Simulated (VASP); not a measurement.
# BAs in VASP: single point with PBE+D4

Aim: the single point of BAs with PBE+D4.

Everything below comes from runs of VASP 6.6.1. Logs are shortened: lines on timing, memory, paths and dates and some standing lists are left out, and cuts for length are marked.

## (1) The cell of the first run

The cell holds a slab with vacuum, 8 atoms: a = 6.810 Å, b = 6.810 Å, c = 20.980 Å, α = 90.00°, β = 90.00°, γ = 120.00°.

## (2) Single point, PBE+D4

INCAR

```
ALGO     = Normal         # electronic algorithm
DIPOL    = 0.5 0.5 0.652
EDIFF    = 1E-6           # SCF threshold, eV
ENCUT    = 420            # plane-wave cutoff, eV
GGA      = PE             # functional
GGA_COMPAT= False        
IDIPOL   = 3            
ISIF     = 2              # what is computed and relaxed
ISMEAR   = 0              # smearing method
IVDW     = 13             # dispersion correction
LASPH    = True           # aspherical terms in the spheres
LCHARG   = False          # write CHGCAR
LDIPOL   = True         
LREAL    = False          # projectors in reciprocal space
LWAVE    = False          # write WAVECAR
NBANDS   = 26             # bands
NELM     = 120            # most SCF steps
NELMDL   = -8           
PREC     = Accurate       # precision mode
SIGMA    = 0.04           # smearing width, eV
```

KPOINTS

```
k-points
0
Gamma
  6 6 1
```

POSCAR

```
BAs
1.0
    0.0000000000      6.8095564378      0.0000000000
   -5.8972488636     -3.4047782189      0.0000000000
    0.0000000000      0.0000000000     20.9800000000
B As
4 4
Direct
    0.3333333333      0.5000000000      0.6526031712
    0.3334571383      1.0000590996      0.6529936581
    0.8335172703      0.4999938719      0.6526036131
    0.8335223189      1.0001834307      0.6526042612
    0.5006794355      0.3332570039      0.6520010811
    0.4994335965      0.8328366271      0.6520029171
    1.0001238663      0.3333912631      0.6518373660
    1.0002592815      0.8340830035      0.6520030709
```

Potentials or basis: VASP PAW PBE potentials, release 64 (B, As).

Command:

```console
$ cat potpaw_PBE.64/B/POTCAR potpaw_PBE.64/As/POTCAR > POTCAR
$ mpirun -np 1 vasp_std > vasp.out
```

OUTCAR:

```text
EDIFF = 1E-6
   ENCUT = 420
   GGA = PE
   ISIF = 2
   ISMEAR = 0
   IVDW = 13
   LASPH = True
   LREAL = False
   NELM = 120
   NELMDL = -8
   PREC = Accurate

 ion  position               nearest neighbor table
   1  0.333  0.500  0.653-   6 1.96   7 1.97   5 1.97
   2  0.333  0.000  0.653-   8 1.97   5 1.97   6 1.97
   3  0.834  0.500  0.653-   5 1.96   7 1.97   8 1.97
   4  0.834  0.000  0.653-   8 1.96   7 1.97   6 1.97
   5  0.501  0.333  0.652-   3 1.96   2 1.97   1 1.97
   6  0.499  0.833  0.652-   1 1.96   2 1.97   4 1.97
   7  0.000  0.333  0.652-   4 1.97   3 1.97   1 1.97
   8  0.000  0.834  0.652-   4 1.96   2 1.97   3 1.97

  LATTYP: Found a hexagonal cell.
 ALAT       =     6.8095564378
 C/A-ratio  =     3.0809642583

  Lattice vectors:

 A1 = (   0.0000000000,   6.8095564378,   0.0000000000)
 A2 = (  -5.8972488636,  -3.4047782189,   0.0000000000)
 A3 = (   0.0000000000,   0.0000000000,  20.9800000000)

Analysis of symmetry for initial positions (statically):
=====================================================================
 Subroutine PRICEL returns:
 Original cell was already a primitive cell.

 Routine SETGRP: Setting up the symmetry group for a
 hexagonal supercell.

 Subroutine GETGRP returns: Found  3 space group operations
 (whereof  1 operations were pure point group operations)
 out of a pool of 24 trial point group operations.

The static configuration has the point symmetry C_1 .
 The point group associated with its full space group is C_3 .

Analysis of symmetry for dynamics (positions and initial velocities):
=====================================================================
 Subroutine PRICEL returns:
 Original cell was already a primitive cell.

 Routine SETGRP: Setting up the symmetry group for a
 hexagonal supercell.

 Subroutine GETGRP returns: Found  3 space group operations
 (whereof  1 operations were pure point group operations)
 out of a pool of 24 trial point group operations.

The dynamic configuration has the point symmetry C_1 .
 The point group associated with its full space group is C_3 .

 Subroutine INISYM returns: Found  3 space group operations
 (whereof  1 operations are pure point group operations),
 and found     1 'primitive' translations

----------------------------------------------------------------------------------------

                                     Primitive cell

  volume of cell :     842.5075

[... 97 lines left out ...]
   EFERMI =   0.00;   METHOD = LEGACY
   ISMEAR =     0;   SIGMA  =   0.04  broadening in eV -4-tet -1-fermi 0-gaus
   EFERMI_NEDOS =   21; number of points for ismear=-14 and -15
   IALGO  =     38    algorithm
   IMIX   =      4    mixing-type and parameters
     AMIX     =   0.40;   BMIX     =  1.00
     AMIX_MAG =   1.60;   BMIX_MAG =  1.00
  volume/ion in A,a.u.               =     105.31       710.69
  Fermi-wavevector in a.u.,A,eV,Ry     =   0.550301  1.039918  4.120267  0.302831
  Thomas-Fermi vector in A             =   1.581809
   LORBIT       =      0    0 simple, 1 ext, 2 COOP (PROOUT), +10 PAW based schemes
   GGA     = PE    functional components
   LHFCALC =     F    Hartree Fock is set to
   AEXX    =    0.0000 exact exchange contribution
   IVDW    =    13    specifies the selected vdW correction
   LEPSILON=     F    determine dielectric tensor
   LRPA    =     F    only Hartree local field effects (RPA)
 non-spin polarized calculation
 Gauss-broadening in eV      SIGMA  =   0.04
  energy-cutoff  :      420.00
  volume of cell :      842.51
 maximum number of plane-waves:     16500
 NGX is ok and might be reduce to    48
   NGX = 23   NGY = 23   NGZ = 71

 dipolmoment           0.000000      0.000000     -0.000003 electrons x Angstroem

 number of electron      32.0000000 magnetization

 dipolmoment           0.000000      0.000000      0.002667 electrons x Angstroem

 Free energy of the ion-electron system (eV)
  ---------------------------------------------------
  ext. energy  EPLUGINS =         0.00000000
  ---------------------------------------------------
  free energy    TOTEN  =       -42.56458710 eV

  energy without entropy =      -42.56458710  energy(sigma->0) =      -42.56458710

 E-fermi :  -3.3549     XC(G=0):  -2.0504

 val. band max:       -3.5399517605   @ k =   0.3333   0.3333   0.0000
 cond. band min:      -2.7782237228   @ k =   0.3333   0.3333   0.0000
 fundamental gap:      0.7617280377
 Fermi energy:        -3.3548792413

 k-point     1 :       0.0000    0.0000    0.0000
  band No.  band energies     occupation
      1     -17.2595      2.00000
      2     -14.9163      2.00000
      3     -14.9109      2.00000
      4     -14.9109      2.00000
      5     -11.6864      2.00000
      6     -11.6864      2.00000
[... 221 lines left out ...]
     25       1.5283      0.00000
     26       1.5285      0.00000

------------------------ aborting loop because EDIFF is reached ----------------------------------------

 vacuum level on the upper side and lower side of the slab       (xc-potential included)        -0.090        -0.103

  DFT-D4 for vdW energy calculation

  Edisp (eV):   -1.26373

  FORCE on cell =-STRESS in cart. coord.  units (eV):
  Direction    XX          YY          ZZ          XY          YZ          ZX
  --------------------------------------------------------------------------------------
  -------------------------------------------------------------------------------------
  Total      -3.04851    -3.04851    -0.02836    -0.00000     0.00000    -0.00000
  in kB      -5.79728    -5.79728    -0.05393    -0.00000     0.00000    -0.00000
  external pressure =       -3.88 kB  Pullay stress =        0.00 kB

 VOLUME and BASIS-vectors are now :
 -----------------------------------------------------------------------------
  energy-cutoff  :      420.00
  volume of cell :      842.51
      direct lattice vectors                 reciprocal lattice vectors
     0.000000000  6.809556438  0.000000000    -0.084785298  0.146852443  0.000000000
    -5.897248864 -3.404778219  0.000000000    -0.169570595  0.000000000  0.000000000
     0.000000000  0.000000000 20.980000000     0.000000000  0.000000000  0.047664442

 POSITION                                       TOTAL-FORCE (eV/Angst)
 -----------------------------------------------------------------------------------
     -2.94862      0.56746     13.69161         0.053632      0.056021     -0.011505
     -0.00035      2.27049     13.69981         0.000000     -0.000000     -0.042142
     -2.94859      3.97351     13.69162        -0.075332      0.018436     -0.011505
     -0.00108      5.67529     13.69164         0.021699     -0.074457     -0.011505
     -1.96530      2.27474     13.67898        -0.024657     -0.094030      0.018648
     -4.91144      0.56530     13.67902        -0.069104      0.068368      0.018648
     -1.96609     -1.13428     13.67555         0.000000     -0.000000      0.020713
     -4.91880     -2.83810     13.67902         0.093761      0.025661      0.018648
 -----------------------------------------------------------------------------------
    total drift:                               -0.001554     -0.000199     -0.000348

  FREE ENERGIE OF THE ION-ELECTRON SYSTEM (eV)
  ---------------------------------------------------
  free  energy   TOTEN  =       -43.8283200986 eV

  energy  without entropy=      -43.8283200986  energy(sigma->0) =      -43.82832010

 vacuum level on the upper side and lower side of the slab         1.333         1.319
```

stdout:

```text
POSCAR found type information on POSCAR B As
 POSCAR found :  2 types and       8 ions
 scaLAPACK will be used
 LDA part: xc-table for (Slater+PW92), standard interpolation
 POSCAR, INCAR and KPOINTS ok, starting setup
 FFT: planning ... GRIDC
 FFT: planning ... GRID_SOFT
 FFT: planning ... GRID
 WAVECAR not read
 entering main loop
```

Run time: 7.5 min. Hardware: 1 thread of Oxide Virtual Turin-like, shared host; peak memory 0.67 GiB.

What came out:

* Free energy: -43.8283 eV
* Largest force: 0.099 eV/Å
* Band gap on the k mesh: 0.76 eV
* Dispersion energy per atom: -0.158 eV

Forces in eV/Å, atoms in the order of the input:
```
B    0.054  0.056 -0.012
B    0.000  0.000 -0.042
B   -0.075  0.018 -0.012
B    0.022 -0.074 -0.012
As  -0.025 -0.094  0.019
As  -0.069  0.068  0.019
As   0.000  0.000  0.021
As   0.094  0.026  0.019
```

Caveat: semilocal functionals underestimate gaps, and a narrow one can read as zero.
